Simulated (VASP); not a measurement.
# Be (P6/mmm) in VASP: notebook, part 2 of 2

VASP 6.6.1.

## Step 4: Single point, r2SCAN (8.07 Å³/atom)

This run uses another cell than the first one, of 8.07 Å³/atom.

File POSCAR:

```
Be
1.0
    3.5707001494      0.0000000000      0.0000000000
   -1.7853500747      3.0923170387      0.0000000000
    0.0000000000      0.0000000000      2.1926199766
Be
3
Direct
    1.0000000000      1.0000000000      1.0000000000
    0.3333333333      0.6666666667      0.5000000000
    0.6666666667      0.3333333333      0.5000000000
```

File INCAR.step1:

```
SYSTEM = Be
ALGO = Normal
EDIFF = 1E-4
ENCUT = 520
GGA = PE
ISMEAR = -1
LASPH = .True.
LCHARG = .False.
LREAL = .False.
LWAVE = .True.
NBANDS = 10
NELM = 80
PREC = Accurate
SIGMA = 0.1
```

File INCAR.step2:

```
SYSTEM = Be
ALGO = Normal
EDIFF = 1E-7
ENCUT = 520
ISIF = 2
ISMEAR = -1
ISTART = 1
LASPH = .True.
LCHARG = .False.
LMIXTAU = .True.
LREAL = .False.
LWAVE = .False.
METAGGA = R2SCAN
NBANDS = 10
NELM = 80
PREC = Accurate
SIGMA = 0.1
```

File KPOINTS:

```
k-points
0
Gamma
  11 11 16
  0 0 0
```

Command:

```
$ cat potpaw_PBE.64/Be/POTCAR > POTCAR
$ cp INCAR.step1 INCAR
$ mpirun -np 1 vasp_std > vasp.out
$ cp INCAR.step2 INCAR
$ mpirun -np 1 vasp_std > vasp.out
```

Wall time 64 s (1 thread of Intel Xeon Platinum 8488C (Sapphire Rapids), shared host); peak memory 0.15 GiB.

The run converged. Its results:

| Item | Value |
| --- | --- |
| Free energy | -12.4587 eV |
| Pressure | 0.2 GPa |
| Band gap on the k mesh | zero (bands 3 and 4 overlap by 5.20 eV) |

Stress tensor (GPa, compression positive):
```
-0.01  0.00  0.00
 0.00 -0.01  0.00
 0.00  0.00  0.59
```

Levels at points of the mesh, in eV from the Fermi level:
| k point | band 1 | band 2 | band 3 | band 4 | band 5 | band 6 | band 7 |
| --- | --- | --- | --- | --- | --- | --- | --- |
| (0.00, 0.00, 0.00) | -12.77 | -1.31 | -1.31 | -1.08 | -1.08 | 5.72 | 5.98 |
| (0.00, 0.00, 0.50) | -6.96 | -6.05 | 4.12 | 4.12 | 4.75 | 6.38 | 6.38 |

Caveat: the PAW data sets were made with another functional, which shifts forces and pressure a little.

## Step 5: Single point, r2SCAN (7.10 Å³/atom)

This run uses another cell than the first one, of 7.10 Å³/atom.

File POSCAR:

```
Be
1.0
    3.4217447199      0.0000000000      0.0000000000
   -1.7108723599      2.9633178527      0.0000000000
    0.0000000000      0.0000000000      2.1011525790
Be
3
Direct
    1.0000000000      1.0000000000      1.0000000000
    0.3333333333      0.6666666667      0.5000000000
    0.6666666667      0.3333333333      0.5000000000
```

File INCAR.step1:

```
SYSTEM = Be
ALGO     = Normal         ! electronic algorithm
EDIFF    = 1E-4           ! SCF threshold, eV
ENCUT    = 520            ! plane-wave cutoff, eV
GGA      = PE             ! functional
ISMEAR   = -1             ! smearing method
LASPH    = .TRUE.         ! aspherical terms in the spheres
LCHARG   = .FALSE.        ! write CHGCAR
LREAL    = .FALSE.        ! projectors in reciprocal space
LWAVE    = .TRUE.         ! write WAVECAR
NBANDS   = 10             ! bands
NELM     = 60             ! most SCF steps
PREC     = Accurate       ! precision mode
SIGMA    = 0.1            ! smearing width, eV
```

File INCAR.step2:

```
SYSTEM = Be
ALGO     = Normal         ! electronic algorithm
EDIFF    = 1E-6           ! SCF threshold, eV
ENCUT    = 520            ! plane-wave cutoff, eV
ISIF     = 2              ! what is computed and relaxed
ISMEAR   = -1             ! smearing method
ISTART   = 1            
LASPH    = .TRUE.         ! aspherical terms in the spheres
LCHARG   = .TRUE.         ! write CHGCAR
LELF     = .TRUE.         ! ELF
LMIXTAU  = .TRUE.       
LREAL    = .FALSE.        ! projectors in reciprocal space
LVHAR    = .TRUE.       
LWAVE    = .FALSE.        ! write WAVECAR
METAGGA  = R2SCAN         ! meta-GGA
NBANDS   = 10             ! bands
NELM     = 60             ! most SCF steps
PREC     = Accurate       ! precision mode
SIGMA    = 0.1            ! smearing width, eV
```

File KPOINTS:

```
k-points
0
G
  11 11 16
  0 0 0
```

Command:

```
$ cat potpaw_PBE.64/Be/POTCAR > POTCAR
$ cp INCAR.step1 INCAR
$ mpirun -np 1 vasp_std > vasp.out
$ cp INCAR.step2 INCAR
$ mpirun -np 1 vasp_std > vasp.out
```

Run time: 51 s. Hardware: 1 thread of Intel Xeon 8481C, shared host; peak memory 0.15 GiB.

The run converged. Its results:

| Item | Value |
| --- | --- |
| Free energy | -12.3022 eV |
| Pressure | 18.7 GPa |
| Band gap on the k mesh | zero (bands 3 and 4 overlap by 5.75 eV) |

Stress tensor (GPa, compression positive):
```
20.22  0.00  0.00
 0.00 20.22  0.00
 0.00  0.00 15.65
```

Levels at points of the mesh, in eV from the Fermi level:
```tsv
k point	band 1	band 2	band 3	band 4	band 5	band 6	band 7
(0.00, 0.00, 0.00)	-13.66	-1.59	-1.59	-1.33	-1.33	6.62	7.00
(0.00, 0.00, 0.50)	-7.66	-6.48	4.42	4.42	5.10	6.84	6.84
```

Caveat: the cell stands under pressure; the PAW data sets were made with another functional, which shifts forces and pressure a little.

## Step 6: Single point, r2SCAN (8.39 Å³/atom)

This run uses another cell than the first one, of 8.39 Å³/atom.

File POSCAR:

```
Be
1.0
    3.6176884346      0.0000000000      0.0000000000
   -1.8088442173      3.1330100873      0.0000000000
    0.0000000000      0.0000000000      2.2214735483
Be
3
Direct
    1.0000000000      1.0000000000      1.0000000000
    0.3333333333      0.6666666667      0.5000000000
    0.6666666667      0.3333333333      0.5000000000
```

File INCAR.step1:

```
PREC = Accurate
ENCUT = 520
ISMEAR = -1
SIGMA = 0.1
LREAL = F
LASPH = T
NELM = 80
NBANDS = 10
GGA = PE
ALGO = Normal
EDIFF = 1E-4
LWAVE = T
LCHARG = F
```

File INCAR.step2:

```
PREC = Accurate
ENCUT = 520
EDIFF = 1E-6
ISMEAR = -1
SIGMA = 0.1
LREAL = F
LASPH = T
NELM = 80
ALGO = Normal
ISIF = 2
LWAVE = F
LCHARG = F
METAGGA = R2SCAN
LMIXTAU = T
NBANDS = 10
ISTART = 1
```

File KPOINTS:

```
Automatic mesh
0
Gamma
  11 11 16
```

Potentials or basis: VASP PAW PBE potentials, release 64 (Be).

Command:

```
$ cat potpaw_PBE.64/Be/POTCAR > POTCAR
$ cp INCAR.step1 INCAR
$ mpirun -np 1 vasp_std > vasp.out
$ cp INCAR.step2 INCAR
$ mpirun -np 1 vasp_std > vasp.out
```

Wall time 76 s (1 thread of Intel Xeon 8481C, shared host); peak memory 0.16 GiB.

It converged, with:

```
Free energy            : -12.4463 eV
Pressure               : -4.1 GPa
Band gap on the k mesh : zero (bands 3 and 4 overlap by 5.04 eV)
```

Stress tensor (GPa, compression positive):
```
-4.75  0.00  0.00
 0.00 -4.75  0.00
 0.00  0.00 -2.88
```

Levels at points of the mesh, in eV from the Fermi level:
```tsv
k point	band 1	band 2	band 3	band 4	band 5	band 6	band 7	band 8
(0.00, 0.00, 0.00)	-12.50	-1.23	-1.23	-1.00	-1.00	5.46	5.69	11.22
(0.00, 0.00, 0.50)	-6.75	-5.92	4.04	4.04	4.66	6.25	6.25	7.27
```

Caveat: the cell stands under tension; the PAW data sets were made with another functional, which shifts forces and pressure a little.

## Step 7: Single point, r2SCAN (8.72 Å³/atom)

This run uses another cell than the first one, of 8.72 Å³/atom.

File POSCAR:

```
Be
1.0
    3.6634868209      0.0000000000      0.0000000000
   -1.8317434104      3.1726726534      0.0000000000
    0.0000000000      0.0000000000      2.2495964521
Be
3
Direct
    1.0000000000      1.0000000000      1.0000000000
    0.3333333333      0.6666666667      0.5000000000
    0.6666666667      0.3333333333      0.5000000000
```

Changes to INCAR.step1 since step 6:

```diff
@@ -6,3 +6,3 @@
 LASPH = T
-NELM = 80
+NELM = 60
 NBANDS = 10
```

Changes to INCAR.step2 since step 6:

```diff
@@ -7,3 +7,3 @@
 LASPH = T
-NELM = 80
+NELM = 60
 ALGO = Normal
```

File KPOINTS:

```
regular mesh
0
Gamma
  11 11 16
```

Command:

```
$ cat potpaw_PBE.64/Be/POTCAR > POTCAR
$ cp INCAR.step1 INCAR
$ mpirun -np 1 vasp_std > vasp.out
$ cp INCAR.step2 INCAR
$ mpirun -np 1 vasp_std > vasp.out
```

It took 61 s on 1 thread of Intel Xeon 8481C, shared host; peak memory 0.16 GiB.

Results (log left out):

```
Free energy            : -12.4099 eV
Pressure               : -7.8 GPa
Band gap on the k mesh : zero (bands 3 and 4 overlap by 4.89 eV)
```

Stress tensor (GPa, compression positive):
```
-8.75  0.00  0.00
 0.00 -8.75  0.00
 0.00  0.00 -5.82
```

Levels at points of the mesh, in eV from the Fermi level:
```tsv
k point	band 1	band 2	band 3	band 4	band 5	band 6	band 7
(0.00, 0.00, 0.00)	-12.24	-1.15	-1.15	-0.93	-0.93	5.22	5.43
(0.00, 0.00, 0.50)	-6.56	-5.79	3.96	3.96	4.57	6.12	6.12
```

Caveat: the cell stands under tension; the PAW data sets were made with another functional, which shifts forces and pressure a little.

## Step 8: The runs side by side

```csv
cell,gap on the mesh (eV),pressure (GPa)
"a = 3.522, b = 3.522, c = 2.163 Å, angles 90.0, 90.0, 120.0°, 3 atoms",none,5.3
"a = 3.708, b = 3.708, c = 2.277 Å, angles 90.0, 90.0, 120.0°, 3 atoms",none,-10.9
"a = 3.571, b = 3.571, c = 2.193 Å, angles 90.0, 90.0, 120.0°, 3 atoms",none,0.2
"a = 3.422, b = 3.422, c = 2.101 Å, angles 90.0, 90.0, 120.0°, 3 atoms",none,18.7
"a = 3.618, b = 3.618, c = 2.221 Å, angles 90.0, 90.0, 120.0°, 3 atoms",none,-4.1
"a = 3.663, b = 3.663, c = 2.250 Å, angles 90.0, 90.0, 120.0°, 3 atoms",none,-7.8
```

Alike in all rows: task single point; level r2SCAN; potentials or basis VASP PAW PBE potentials, release 64 (Be); no spin polarisation; k mesh 11 × 11 × 16; cutoff (eV) 520; smearing fermi-dirac 0.1 eV.

Caveats: the PAW data sets were made with another functional, which shifts forces and pressure a little; the cell stands under tension (at least some runs); the cell stands under pressure (at least some runs).

Absolute energies hang on the potentials; compare differences alone.
